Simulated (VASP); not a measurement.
# In (Pm-3m) in VASP: further runs, part 3 of 3

VASP 6.6.1. Earlier steps stand in the parts before.

## 6. Electric field gradients, PBE

This run uses another cell than the first one, of 29.41 Å³/atom, 1.063 times its volume.

Input file INCAR:

```
PREC = Accurate
ENCUT = 520
EDIFF = 1E-8
ISMEAR = -1
SIGMA = 0.03
LREAL = F
LASPH = T
NELM = 100
ALGO = Normal
ISIF = 2
LWAVE = F
LCHARG = F
GGA = PE
LEFG = T
NBANDS = 12
```

Input file KPOINTS:

```
Automatic mesh
0
Gamma
  12 12 12
```

Input file POSCAR:

```
In
1.0
    3.0868426646      0.0000000000      0.0000000000
    0.0000000000      3.0868426646      0.0000000000
    0.0000000000      0.0000000000      3.0868426646
In
1
Direct
    0.0000000000      0.0000000000      0.0000000000
```

Potentials or basis: VASP PAW PBE potentials, release 64 (In_d).

On the command line:

```
$ cat potpaw_PBE.64/In_d/POTCAR > POTCAR
$ mpirun -np 1 vasp_std > vasp.out
```

OUTCAR:

```text
PREC = Accurate
   ENCUT = 520
   EDIFF = 1E-8
   ISMEAR = -1
   LREAL = F
   LASPH = T
   NELM = 100
   ISIF = 2
   GGA = PE

 ion  position               nearest neighbor table
   1  0.000  0.000  0.000-

  LATTYP: Found a simple cubic cell.
 ALAT       =     3.0868426646

  Lattice vectors:

 A1 = (   3.0868426646,   0.0000000000,   0.0000000000)
 A2 = (   0.0000000000,   3.0868426646,   0.0000000000)
 A3 = (   0.0000000000,   0.0000000000,   3.0868426646)

Analysis of symmetry for initial positions (statically):
=====================================================================
 Subroutine PRICEL returns:
 Original cell was already a primitive cell.

 Routine SETGRP: Setting up the symmetry group for a
 simple cubic supercell.

 Subroutine GETGRP returns: Found 48 space group operations
 (whereof 48 operations were pure point group operations)
 out of a pool of 48 trial point group operations.

The static configuration has the point symmetry O_h .

Analysis of symmetry for dynamics (positions and initial velocities):
=====================================================================
 Subroutine PRICEL returns:
 Original cell was already a primitive cell.

 Routine SETGRP: Setting up the symmetry group for a
 simple cubic supercell.

 Subroutine GETGRP returns: Found 48 space group operations
 (whereof 48 operations were pure point group operations)
 out of a pool of 48 trial point group operations.

The dynamic configuration has the point symmetry O_h .

 Subroutine INISYM returns: Found 48 space group operations
 (whereof 48 operations are pure point group operations),
 and found     1 'primitive' translations

----------------------------------------------------------------------------------------

                                     Primitive cell

  volume of cell :      29.4133

  direct lattice vectors                    reciprocal lattice vectors
     3.086842665  0.000000000  0.000000000     0.323955611  0.000000000  0.000000000
     0.000000000  3.086842665  0.000000000     0.000000000  0.323955611  0.000000000
     0.000000000  0.000000000  3.086842665     0.000000000  0.000000000  0.323955611

  length of vectors
     3.086842665  3.086842665  3.086842665     0.323955611  0.323955611  0.323955611

  position of ions in fractional coordinates (direct lattice)
     0.000000000  0.000000000  0.000000000

  ion indices of the primitive-cell ions
   primitive index   ion index
                 1           1

----------------------------------------------------------------------------------------

 KPOINTS: Automatic mesh

Automatic generation of k-mesh.
 Grid dimensions read from file:
 generate k-points for:   12   12   12

 Generating k-lattice:

  Cartesian coordinates                     Fractional coordinates (reciprocal lattice)
     0.026996301  0.000000000  0.000000000     0.083333333  0.000000000  0.000000000
     0.000000000  0.026996301  0.000000000     0.000000000  0.083333333  0.000000000
[... 67 lines left out ...]
   TEBEG  =    0.0;   TEEND  =   0.0 temperature during run
   PSTRESS=    0.0 pullay stress
   NELECT =      13.0000    total number of electrons
   NUPDOWN=      -1.0000    fix difference up-down
   EMIN   =  10.00;   EMAX   =-10.00  energy-range for DOS
   EFERMI =   0.00;   METHOD = LEGACY
   ISMEAR =    -1;   SIGMA  =   0.03  broadening in eV -4-tet -1-fermi 0-gaus
   EFERMI_NEDOS =   21; number of points for ismear=-14 and -15
   IALGO  =     38    algorithm
   IMIX   =      4    mixing-type and parameters
     AMIX     =   0.40;   BMIX     =  1.00
     AMIX_MAG =   1.60;   BMIX_MAG =  1.00
  volume/ion in A,a.u.               =      29.41       198.49
  Fermi-wavevector in a.u.,A,eV,Ry     =   1.247024  2.356534 21.157994  1.555069
  Thomas-Fermi vector in A             =   2.381175
   LORBIT       =      0    0 simple, 1 ext, 2 COOP (PROOUT), +10 PAW based schemes
   GGA     = PE    functional components
   LHFCALC =     F    Hartree Fock is set to
   AEXX    =    0.0000 exact exchange contribution
   IVDW    =     0    specifies the selected vdW correction
   LEPSILON=     F    determine dielectric tensor
   LRPA    =     F    only Hartree local field effects (RPA)
 non-spin polarized calculation
  energy-cutoff  :      520.00
  volume of cell :       29.41
 maximum number of plane-waves:       840
 NGX is ok and might be reduce to    24
   NGX = 11   NGY = 11   NGZ = 11

 number of electron      12.9999984 magnetization

 Free energy of the ion-electron system (eV)
  ---------------------------------------------------
  ext. energy  EPLUGINS =         0.00000000
  ---------------------------------------------------
  free energy    TOTEN  =        -2.46503124 eV

  energy without entropy =       -2.46365846  energy(sigma->0) =       -2.46434485

 E-fermi :   6.0575     XC(G=0):  -9.6303

 val. band max:        6.0286324086   @ k =   0.5000   0.5000   0.3333
 cond. band min:       6.1937632187   @ k =   0.5000   0.4167   0.4167
 fundamental gap:      0.1651308101
 Fermi energy:         6.0575282631

 k-point     1 :       0.0000    0.0000    0.0000
  band No.  band energies     occupation
      1      -8.8099      2.00000
      2      -8.8099      2.00000
      3      -8.1551      2.00000
      4      -8.1551      2.00000
      5      -8.1551      2.00000
      6      -2.7268      2.00000
      7      13.2218      0.00000
      8      13.2218      0.00000
      9      13.2218      0.00000
     10      16.3763      0.00000
     11      16.3763      0.00000
     12      17.4177      0.00000
[... 331 lines left out ...]
 k-point    24 :       0.4167    0.3333    0.0000
  band No.  band energies     occupation
      1      -8.5931      2.00000
      2      -8.5280      2.00000
      3      -8.3049      2.00000
      4      -8.2697      2.00000
      5      -8.1171      2.00000
      6       1.8535      2.00000
      7       5.4213      2.00000
      8       8.0842      0.00000
      9      12.3055      0.00000
     10      17.8495      0.00000
     11      19.7346      0.00000
     12      21.5299      0.00000

 [... further k-points ...]
[... 5 lines left out ...]
  --------------------------------------------------------------------------------------
  -------------------------------------------------------------------------------------
  Total       -0.0003342     -0.0003342     -0.0003342     -0.0000000      0.0000000      0.0000000
  in kB       -0.0182026     -0.0182026     -0.0182026     -0.0000000      0.0000000      0.0000000
  external PRESSURE =      -0.0182026 kB  Pullay stress =       0.0000000 kB

 VOLUME and BASIS-vectors are now :
 -----------------------------------------------------------------------------
  energy-cutoff  :      520.00
  volume of cell :       29.41
      direct lattice vectors                 reciprocal lattice vectors
     3.086842665  0.000000000  0.000000000     0.323955611  0.000000000  0.000000000
     0.000000000  3.086842665  0.000000000     0.000000000  0.323955611  0.000000000
     0.000000000  0.000000000  3.086842665     0.000000000  0.000000000  0.323955611

 POSITION                                       TOTAL-FORCE (eV/Angst)
 -----------------------------------------------------------------------------------
      0.00000      0.00000      0.00000         0.000000      0.000000      0.000000
 -----------------------------------------------------------------------------------
    total drift:                                0.000000      0.000000      0.000000

  FREE ENERGIE OF THE ION-ELECTRON SYSTEM (eV)
  ---------------------------------------------------
  free  energy   TOTEN  =        -2.4650312419 eV

  energy  without entropy=       -2.4636584632  energy(sigma->0) =       -2.46434485

 Electric field gradients (V/A^2)
---------------------------------------------------------------------
 ion       V_xx      V_yy      V_zz      V_xy      V_xz      V_yz
---------------------------------------------------------------------
   1      -0.000    -0.000    -0.000    -0.000     0.000     0.000
---------------------------------------------------------------------

 Electric field gradients after diagonalization (V/A^2)
 (convention: |V_zz| > |V_xx| > |V_yy|)
----------------------------------------------------------------------
 ion       V_xx      V_yy      V_zz     asymmetry (V_yy - V_xx)/ V_zz
----------------------------------------------------------------------
   1      -0.000    -0.000    -0.000      -0.078
----------------------------------------------------------------------

           NMR quadrupolar parameters

 Cq : quadrupolar parameter    Cq=e*Q*V_zz/h
 eta: asymmetry parameters     (V_yy - V_xx)/ V_zz
 Q  : nuclear electric quadrupole moment in mb (millibarn)
----------------------------------------------------------------------
 ion       Cq(MHz)       eta       Q (mb)
----------------------------------------------------------------------
   1      -0.000      -0.078       1.000
----------------------------------------------------------------------
```

OSZICAR:

```text
N       E                     dE             d eps       ncg     rms          rms(c)
DAV:   1     0.798077318349E+02    0.79808E+02   -0.62047E+03  2064   0.131E+03
DAV:   2     0.160811407742E+01   -0.78200E+02   -0.76314E+02  2128   0.296E+02
DAV:   3    -0.238560846461E+01   -0.39937E+01   -0.39838E+01  2416   0.662E+01
DAV:   4    -0.248402242493E+01   -0.98414E-01   -0.98392E-01  2616   0.104E+01
DAV:   5    -0.248783149350E+01   -0.38091E-02   -0.38090E-02  2752   0.172E+00    0.225E+00
DAV:   6    -0.246766913139E+01    0.20162E-01   -0.38573E-02  2492   0.384E+00    0.110E+00
DAV:   7    -0.246502334442E+01    0.26458E-02   -0.11597E-02  2652   0.193E+00    0.251E-01
DAV:   8    -0.246501661117E+01    0.67332E-05   -0.97879E-04  2364   0.473E-01    0.275E-02
DAV:   9    -0.246502876591E+01   -0.12155E-04   -0.24282E-05  2664   0.597E-02    0.181E-02
DAV:  10    -0.246503102210E+01   -0.22562E-05   -0.34702E-06  2256   0.190E-02    0.409E-03
DAV:  11    -0.246503141011E+01   -0.38801E-06   -0.15611E-07  3024   0.472E-03    0.155E-03
DAV:  12    -0.246503126431E+01    0.14580E-06   -0.18929E-08  2188   0.195E-03    0.751E-04
DAV:  13    -0.246503123979E+01    0.24517E-07   -0.36095E-10  1272   0.288E-04    0.166E-04
DAV:  14    -0.246503124187E+01   -0.20764E-08   -0.10745E-10  1204   0.182E-04
   1 F= -.24650312E+01 E0= -.24643449E+01  d E =-.137278E-02
```

Run time: 9.1 s. Hardware: 1 thread of Intel Xeon 6975P-C (Granite Rapids), shared host; peak memory 0.15 GiB.

What came out:

* Free energy: -2.4650 eV
* Pressure: 0.0 GPa

Levels at points of the mesh, in eV from the Fermi level:
```csv
k point,band 4,band 5,band 6,band 7,band 8,band 9
"(0.00, 0.00, 0.00)",-14.21,-14.21,-8.78,7.16,7.16,7.16
"(0.50, 0.00, 0.00)",-14.39,-14.20,-5.31,-3.19,10.10,10.10
"(0.50, 0.50, 0.00)",-14.37,-14.02,-1.69,-0.52,-0.52,3.92
"(0.50, 0.50, 0.50)",-14.01,-14.01,2.10,2.10,2.10,2.53
```

Caveat: without QUAD_EFG the Cq values of the log hold for a quadrupole moment of 1 mb, not for the nuclei; spin-orbit coupling is left out, which moves the levels of the heavy elements.

## 7. The runs side by side

| cell | gap on the mesh (eV) | pressure (GPa) |
| --- | --- | --- |
| a = 3.024 Å, 1 atom | none | 2.3 |
| a = 3.056 Å, 1 atom | none | 1.0 |
| a = 3.087 Å, 1 atom | none | 0.0 |

Alike in all rows: task electric field gradients; level PBE; potentials or basis VASP PAW PBE potentials, release 64 (In_d); no spin polarisation; k mesh 12 × 12 × 12; cutoff (eV) 520; smearing fermi-dirac 0.03 eV.

Caveats: spin-orbit coupling is left out, which moves the levels of the heavy elements.

Absolute energies hang on the potentials; compare differences alone.
